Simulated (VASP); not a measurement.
# Ce2O (antifluorite type) (Fm-3m) in VASP: a series of runs

The runs below take Ce2O (antifluorite type) through single point, with PBE.

Program: VASP 6.6.1. These are calculated values, not measurements. Logs are shortened: lines on timing, memory, paths and dates and some standing lists are left out, and cuts for length are marked.

### 1 The cell of the first run

The structure is cubic, space group Fm-3m (No. 225). Conventional cell: a = 6.036 Å, b = 6.036 Å, c = 6.036 Å, α = 90.00°, β = 90.00°, γ = 90.00°. Ce (site symmetry -43m) has 4 O at 2.61 Å and 6 Ce at 3.02 Å within 3.4 Å. Within 3.4 Å of O (site symmetry m-3m) lie 8 Ce at 2.61 Å.

### 2 Single point, PBE

The input, INCAR:

```
  ALGO = Normal
  EDIFF = 1E-6
  ENCUT = 520
  GGA = PE
  ISIF = 2
  ISMEAR = -1
  LASPH = T
  LCHARG = T
  LELF = T
  LREAL = F
  LVHAR = T
  LWAVE = F
  NBANDS = 22
  NELM = 80
  PREC = Accurate
  SIGMA = 0.06122561905347299
```

The input, KPOINTS:

```
k-points
0
Gamma
  16 16 16
```

The input, POSCAR:

```
Ce2O
1.0
    0.0000000000      3.0179573120      3.0179573120
    3.0179573120      0.0000000000      3.0179573120
    3.0179573120      3.0179573120      0.0000000000
Ce O
2 1
Direct
    0.2500000000      0.2500000000      0.2500000000
    0.7500000000      0.7500000000      0.7500000000
    0.0000000000      0.0000000000      0.0000000000
```

Potentials or basis: VASP PAW PBE potentials, release 64 (Ce, O).

Started as:

```
> cat potpaw_PBE.64/Ce/POTCAR potpaw_PBE.64/O/POTCAR > POTCAR
> mpirun -np 1 vasp_std > vasp.out
```

OUTCAR:

```text
EDIFF = 1E-6
   ENCUT = 520
   GGA = PE
   ISIF = 2
   ISMEAR = -1
   LASPH = T
   LREAL = F
   NELM = 80
   PREC = Accurate

 ion  position               nearest neighbor table
   1  0.250  0.250  0.250-   2 3.02   2 3.02   2 3.02   2 3.02   2 3.02   2 3.02
   2  0.750  0.750  0.750-   1 3.02   1 3.02   1 3.02   1 3.02   1 3.02   1 3.02
   3  0.000  0.000  0.000-

  LATTYP: Found a face centered cubic cell.
 ALAT       =     6.0359146240

  Lattice vectors:

 A1 = (   0.0000000000,   3.0179573120,   3.0179573120)
 A2 = (   3.0179573120,   0.0000000000,   3.0179573120)
 A3 = (   3.0179573120,   3.0179573120,   0.0000000000)

Analysis of symmetry for initial positions (statically):
=====================================================================
 Subroutine PRICEL returns:
 Original cell was already a primitive cell.

 Routine SETGRP: Setting up the symmetry group for a
 face centered cubic supercell.

 Subroutine GETGRP returns: Found 48 space group operations
 (whereof 48 operations were pure point group operations)
 out of a pool of 48 trial point group operations.

The static configuration has the point symmetry O_h .

Analysis of symmetry for dynamics (positions and initial velocities):
=====================================================================
 Subroutine PRICEL returns:
 Original cell was already a primitive cell.

 Routine SETGRP: Setting up the symmetry group for a
 face centered cubic supercell.

 Subroutine GETGRP returns: Found 48 space group operations
 (whereof 48 operations were pure point group operations)
 out of a pool of 48 trial point group operations.

The dynamic configuration has the point symmetry O_h .

 Subroutine INISYM returns: Found 48 space group operations
 (whereof 48 operations are pure point group operations),
 and found     1 'primitive' translations

----------------------------------------------------------------------------------------

                                     Primitive cell

  volume of cell :      54.9755

  direct lattice vectors                    reciprocal lattice vectors
     0.000000000  3.017957312  3.017957312    -0.165674974  0.165674974  0.165674974
     3.017957312  0.000000000  3.017957312     0.165674974 -0.165674974  0.165674974
     3.017957312  3.017957312  0.000000000     0.165674974  0.165674974 -0.165674974

  length of vectors
     4.268036161  4.268036161  4.268036161     0.286957473  0.286957473  0.286957473

  position of ions in fractional coordinates (direct lattice)
     0.250000000  0.250000000  0.250000000
     0.750000000  0.750000000  0.750000000
     0.000000000  0.000000000  0.000000000

  ion indices of the primitive-cell ions
   primitive index   ion index
                 1           1
                 2           2
                 3           3

----------------------------------------------------------------------------------------

 KPOINTS: k-points

Automatic generation of k-mesh.
 Grid dimensions read from file:
 generate k-points for:   16   16   16

 Generating k-lattice:

  Cartesian coordinates                     Fractional coordinates (reciprocal lattice)
    -0.010354686  0.010354686  0.010354686     0.062500000  0.000000000  0.000000000
     0.010354686 -0.010354686  0.010354686     0.000000000  0.062500000  0.000000000
     0.010354686  0.010354686 -0.010354686     0.000000000  0.000000000  0.062500000

  Length of vectors
     0.017934842  0.017934842  0.017934842

  Shift w.r.t. Gamma in fractional coordinates (k-lattice)
     0.000000000  0.000000000  0.000000000

 Subroutine IBZKPT returns following result:
 ===========================================

 Found    145 irreducible k-points:

 Following reciprocal coordinates:
            Coordinates               Weight
  0.000000  0.000000  0.000000      1.000000
  0.062500  0.000000  0.000000      8.000000
  0.125000  0.000000  0.000000      8.000000
  0.187500  0.000000  0.000000      8.000000
  0.250000  0.000000  0.000000      8.000000
  0.312500  0.000000  0.000000      8.000000
[... 16 lines left out ...]
 -0.125000  0.062500  0.000000     24.000000
 -0.062500  0.062500  0.000000     12.000000
 [... further k-points ...]
   k-points           NKPTS =    145   k-points in BZ     NKDIM =    145   number of bands    NBANDS=     22
   number of dos      NEDOS =    301   number of ions     NIONS =      3
   total plane-waves  NPLWV =  32768
   dimension x,y,z NGX =    32 NGY =   32 NGZ =   32
   dimension x,y,z NGXF=    64 NGYF=   64 NGZF=   64
   ions per type =               2   1
   NGX,Y,Z   is equivalent  to a cutoff of  12.46, 12.46, 12.46 a.u.
   NGXF,Y,Z  is equivalent  to a cutoff of  24.93, 24.93, 24.93 a.u.
 SYSTEM =  unknown system
   PREC   = accura    normal or accurate (medium, high low for compatibility)
   ISTART =      0    job   : 0-new  1-cont  2-samecut
   ICHARG =      2    charge: 1-file 2-atom 10-const
   ISPIN  =      1    spin polarized calculation?
   LNONCOLLINEAR =      F non collinear calculations
   LSORBIT =      F    spin-orbit coupling
   LASPH  =      T    aspherical Exc in radial PAW
   ENCUT  =  520.0 eV  38.22 Ry    6.18 a.u.   7.94  7.94  7.94*2*pi/ulx,y,z
   NELM   =     80;   NELMIN=  2; NELMDL= -5     # of ELM steps
   EDIFF  = 0.1E-05   stopping-criterion for ELM
   LREAL  =      F    real-space projection
   EDIFFG = 0.1E-04   stopping-criterion for IOM
   NSW    =      0    number of steps for IOM
   IBRION =     -1    ionic relax: 0-MD 1-quasi-New 2-CG
   NFREE  =      0    steps in history (QN), initial steepest desc. (CG)
   ISIF   =      2    stress and relaxation
   ISYM   =      2    0-nonsym 1-usesym 2-fastsym
   POTIM  = 0.5000    time-step for ionic-motion
   TEBEG  =    0.0;   TEEND  =   0.0 temperature during run
   PSTRESS=    0.0 pullay stress
   NELECT =      30.0000    total number of electrons
   NUPDOWN=      -1.0000    fix difference up-down
   EMIN   =  10.00;   EMAX   =-10.00  energy-range for DOS
   EFERMI =   0.00;   METHOD = LEGACY
   ISMEAR =    -1;   SIGMA  =   0.06  broadening in eV -4-tet -1-fermi 0-gaus
   EFERMI_NEDOS =   21; number of points for ismear=-14 and -15
   IALGO  =     38    algorithm
   IMIX   =      4    mixing-type and parameters
     AMIX     =   0.40;   BMIX     =  1.00
     AMIX_MAG =   1.60;   BMIX_MAG =  1.00
  volume/ion in A,a.u.               =      18.33       123.66
  Fermi-wavevector in a.u.,A,eV,Ry     =   1.337803  2.528081 24.350575  1.789717
  Thomas-Fermi vector in A             =   2.466323
   LORBIT       =      0    0 simple, 1 ext, 2 COOP (PROOUT), +10 PAW based schemes
   GGA     = PE    functional components
   LHFCALC =     F    Hartree Fock is set to
   AEXX    =    0.0000 exact exchange contribution
   IVDW    =     0    specifies the selected vdW correction
   LEPSILON=     F    determine dielectric tensor
   LRPA    =     F    only Hartree local field effects (RPA)
 non-spin polarized calculation
  energy-cutoff  :      520.00
  volume of cell :       54.98
 maximum number of plane-waves:      1496
   NGX = 15   NGY = 15   NGZ = 15

 number of electron      30.0000004 magnetization

 Free energy of the ion-electron system (eV)
  ---------------------------------------------------
  ext. energy  EPLUGINS =         0.00000000
  ---------------------------------------------------
  free energy    TOTEN  =       -20.49725214 eV

  energy without entropy =      -20.39421106  energy(sigma->0) =      -20.44573160

 E-fermi :  10.3720     XC(G=0): -11.7542

 val. band max:       10.3719511797   @ k =   0.4375   0.1875   0.0000
 cond. band min:      10.3736662870   @ k =   0.4375   0.2500   0.0000
 fundamental gap:      0.0017151072
 Fermi energy:        10.3719581416

 k-point     1 :       0.0000    0.0000    0.0000
  band No.  band energies     occupation
      1     -24.9996      2.00000
      2     -23.5042      2.00000
      3      -9.0792      2.00000
      4      -8.2190      2.00000
      5      -8.2190      2.00000
      6      -8.2190      2.00000
[... 14 lines left out ...]
     21      10.9001      0.00036
     22      11.0477      0.00003

 k-point     2 :       0.0625    0.0000    0.0000
  band No.  band energies     occupation
      1     -24.9856      2.00000
      2     -23.5189      2.00000
      3      -9.1211      2.00000
      4      -8.2104      2.00000
      5      -8.2056      2.00000
      6      -8.2056      2.00000
[... 14 lines left out ...]
     21      10.8953      0.00039
     22      11.0490      0.00003

 k-point     3 :       0.1250    0.0000    0.0000
  band No.  band energies     occupation
      1     -24.9439      2.00000
      2     -23.5623      2.00000
      3      -9.2446      2.00000
      4      -8.1700      2.00000
      5      -8.1655      2.00000
      6      -8.1655      2.00000
[... 14 lines left out ...]
     21      10.9133      0.00029
     22      11.0475      0.00003

 k-point     4 :       0.1875    0.0000    0.0000
  band No.  band energies     occupation
      1     -24.8761      2.00000
      2     -23.6329      2.00000
      3      -9.4300      2.00000
      4      -8.0983      2.00000
      5      -8.0983      2.00000
      6      -8.0811      2.00000
[... 14 lines left out ...]
     21      10.9470      0.00017
     22      11.0443      0.00003

 k-point     5 :       0.2500    0.0000    0.0000
  band No.  band energies     occupation
      1     -24.7847      2.00000
      2     -23.7276      2.00000
      3      -9.6396      2.00000
      4      -8.0039      2.00000
      5      -8.0039      2.00000
      6      -7.9487      2.00000
[... 14 lines left out ...]
     21      10.9603      0.00013
     22      11.0535      0.00003

 k-point     6 :       0.3125    0.0000    0.0000
  band No.  band energies     occupation
      1     -24.6729      2.00000
      2     -23.8425      2.00000
      3      -9.8366      2.00000
      4      -7.8826      2.00000
      5      -7.8826      2.00000
      6      -7.7925      2.00000
[... 14 lines left out ...]
     21      10.9916      0.00008
     22      11.0786      0.00002

 k-point     7 :       0.3750    0.0000    0.0000
  band No.  band energies     occupation
      1     -24.5450      2.00000
      2     -23.9730      2.00000
      3      -9.9942      2.00000
      4      -7.7353      2.00000
      5      -7.7353      2.00000
      6      -7.6393      2.00000
[... 324 lines left out ...]
      6      -7.6365      2.00000
[... 14 lines left out ...]
     21      11.0106      0.00006
     22      11.0660      0.00002

 k-point    21 :      -0.2500    0.0625    0.0000
  band No.  band energies     occupation
      1     -24.7401      2.00000
      2     -23.7721      2.00000
      3      -9.7494      2.00000
      4      -8.1848      2.00000
      5      -7.8160      2.00000
      6      -7.7956      2.00000
[... 14 lines left out ...]
     21      10.9635      0.00013
     22      11.0441      0.00003

 k-point    22 :      -0.1875    0.0625    0.0000
  band No.  band energies     occupation
      1     -24.8375      2.00000
      2     -23.6723      2.00000
      3      -9.5391      2.00000
      4      -8.2473      2.00000
      5      -7.9636      2.00000
      6      -7.9337      2.00000
[... 14 lines left out ...]
     21      10.9740      0.00011
     22      11.0132      0.00006

 k-point    23 :      -0.1250    0.0625    0.0000
  band No.  band energies     occupation
      1     -24.9125      2.00000
      2     -23.5946      2.00000
      3      -9.3397      2.00000
      4      -8.2755      2.00000
      5      -8.0785      2.00000
      6      -8.0489      2.00000
[... 14 lines left out ...]
     21      10.9381      0.00019
     22      11.0366      0.00004

 k-point    24 :      -0.0625    0.0625    0.0000
  band No.  band energies     occupation
      1     -24.9624      2.00000
      2     -23.5428      2.00000
      3      -9.1912      2.00000
      4      -8.2621      2.00000
      5      -8.1566      2.00000
      6      -8.1400      2.00000
[... 14 lines left out ...]
     21      10.9051      0.00033
     22      11.0398      0.00004

 [... further k-points ...]
[... 5 lines left out ...]
  --------------------------------------------------------------------------------------
  -------------------------------------------------------------------------------------
  Total        0.5917950      0.5917950      0.5917950     -0.0000000     -0.0000000      0.0000000
  in kB       17.2469608     17.2469608     17.2469608     -0.0000000     -0.0000000      0.0000000
  external PRESSURE =      17.2469608 kB  Pullay stress =       0.0000000 kB

 VOLUME and BASIS-vectors are now :
 -----------------------------------------------------------------------------
  energy-cutoff  :      520.00
  volume of cell :       54.98
      direct lattice vectors                 reciprocal lattice vectors
     0.000000000  3.017957312  3.017957312    -0.165674974  0.165674974  0.165674974
     3.017957312  0.000000000  3.017957312     0.165674974 -0.165674974  0.165674974
     3.017957312  3.017957312  0.000000000     0.165674974  0.165674974 -0.165674974

 POSITION                                       TOTAL-FORCE (eV/Angst)
 -----------------------------------------------------------------------------------
      1.50898      1.50898      1.50898         0.000000     -0.000000      0.000000
      4.52694      4.52694      4.52694        -0.000000      0.000000     -0.000000
      0.00000      0.00000      0.00000        -0.000000     -0.000000     -0.000000
 -----------------------------------------------------------------------------------
    total drift:                                0.000000     -0.000000      0.000000

  FREE ENERGIE OF THE ION-ELECTRON SYSTEM (eV)
  ---------------------------------------------------
  free  energy   TOTEN  =       -20.4972521389 eV

  energy  without entropy=      -20.3942110581  energy(sigma->0) =      -20.44573160
```

It took 6 min on 1 thread of Oxide Virtual Turin-like, shared host; peak memory 0.28 GiB.

What came out:

```
Free energy            : -20.4973 eV
Pressure               : 1.7 GPa
Band gap on the k mesh : zero (band 15 reaches 10.40 eV, above the bottom of band 16 at 10.31 eV)
```

Caveat: spin-orbit coupling is left out, which moves the levels of the heavy elements; the run has no spin polarisation; without U or exact exchange the f levels are misplaced, which can close gaps and shift moments and volumes.

(Part 1 of 2 ends here.)
